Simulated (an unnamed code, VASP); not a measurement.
Two plane-wave programs on Si

```
Si
1.0
     2.59162    1.49627    8.74873
    -2.59162    1.49627    8.74873
     0.00000   -2.99254    8.74873
Si
12
Direct
  0.04992 0.54168 0.04992
  0.04992 0.04992 0.54168
  0.54168 0.04992 0.04992
  0.95008 0.45832 0.95008
  0.45832 0.95008 0.95008
  0.95008 0.95008 0.45832
  0.20891 0.70494 0.20891
  0.20891 0.20891 0.70494
  0.70494 0.20891 0.20891
  0.79109 0.29506 0.79109
  0.29506 0.79109 0.79109
  0.79109 0.79109 0.29506
```

Alike in both runs: functional PBE; k mesh 9 × 9 × 9; occupations gaussian, width 0.1 eV; no spin polarisation.

The unnamed code relaxed the structure, and its values are those at the end. VASP's run is a single point on that final structure, the one shown.

```csv
,VASP,unnamed code
version,VASP 6.6.1,unnamed code
potentials or method,"VASP PAW PBE potentials, release 64 (Si)","scalar-relativistic, plane waves, PAW"
plane-wave cutoff (eV),520,420
valence electrons in the cell,48,48
```

The unnamed code gave:

| Property | Result |
| --- | --- |
| gap on the k mesh at the Fermi level (eV) | none |
| pressure (GPa) | 0.0 |

**Question.** What did VASP give for the same quantities?

**Answer.** gap on the k mesh at the Fermi level (eV): none; pressure (GPa): -0.1.

A gap of «none» marks a metal or a gap that the smearing closes. The functional is the same, so the differences come from potentials, cutoffs and numerics.
